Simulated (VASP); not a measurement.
Write the native input for VASP 6.6.1 that does the following.

- Task: single point
- Functional: PBE
- Potentials or basis: VASP PAW PBE potentials, release 64 (Ti_sv, C, H)
- Cutoff: 520 eV
- k mesh: 3 × 3 × 3
- Occupations: fermi-dirac, width 0.05 eV
- Spin: no spin polarisation
- Dipole correction: no
- Further INCAR settings: ALGO = Normal; EDIFF = 1e-06; NBANDS = 78

The structure of Ti8HC8 (a cell with a defect) lies in POSCAR:

```
Ti8HC8
1.0
    0.0000000000      4.3280000000      4.3280000000
    4.3280000000      0.0000000000      4.3280000000
    4.3280000000      4.3280000000      0.0000000000
Ti C H
8 8 1
Direct
    0.0045835259     -0.0119770102     -0.0022055222
    0.0008207024     -0.0014140481      0.4963565157
    0.0045114372      0.5038568623     -0.0022397181
   -0.0009878697      0.4983439233      0.4986089418
    0.4997335952     -0.0008997227     -0.0035686229
    0.4992331331     -0.0014119686      0.4963602126
    0.4887437616      0.5039008780     -0.0022160351
    0.4992121072      0.5002250462      0.4963451941
    0.2487502311      0.2487770333      0.2486894640
    0.2526759473      0.2476181839      0.7464046904
    0.2487502311      0.7480945009      0.2486980129
    0.2495279575      0.7488613678      0.7470399723
    0.7520477126      0.2513908272      0.2394710028
    0.7482862754      0.2476314695      0.7464152033
    0.7494440850      0.7480884935      0.2486910813
    0.7482668669      0.7520277264      0.7464096580
    0.8446385166      0.3438201248     -0.0384026109
```

The input as run:

INCAR

```
SYSTEM = Ti8HC8
PREC = Accurate ; ENCUT = 520
EDIFF = 1E-6 ; ISMEAR = -1
SIGMA = 0.05 ; LREAL = .False.
LASPH = .True. ; NELM = 120
ALGO = Normal ; ISIF = 2
LWAVE = .False. ; LCHARG = .False.
GGA = PE ; NBANDS = 78
GGA_COMPAT = .False.
```

KPOINTS

```
Automatic mesh
0
Gamma
  3 3 3
  0 0 0
```

Potentials or basis: VASP PAW PBE potentials, release 64 (Ti_sv, C, H).

Command:

```sh
$ cat potpaw_PBE.64/Ti_sv/POTCAR potpaw_PBE.64/C/POTCAR potpaw_PBE.64/H/POTCAR > POTCAR
$ mpirun -np 1 vasp_std > vasp.out
```

Results of the run:

* Pressure: 4.1 GPa
* Largest force: 1.072 eV/Å
* Band gap on the k mesh: zero (an odd number of electrons rules out a gap without spin polarisation)

Caveat: the k points lie up to 0.42 Å⁻¹ apart, too coarse for converged energies and pressures of a metal; an odd number of electrons without spin polarisation forces a metal; a magnetic or distorted state may lie lower.

It took 3.2 min on 1 thread of Intel(R) Xeon(R) Processor (Emerald Rapids) (shared host), peak memory 0.39 GiB.
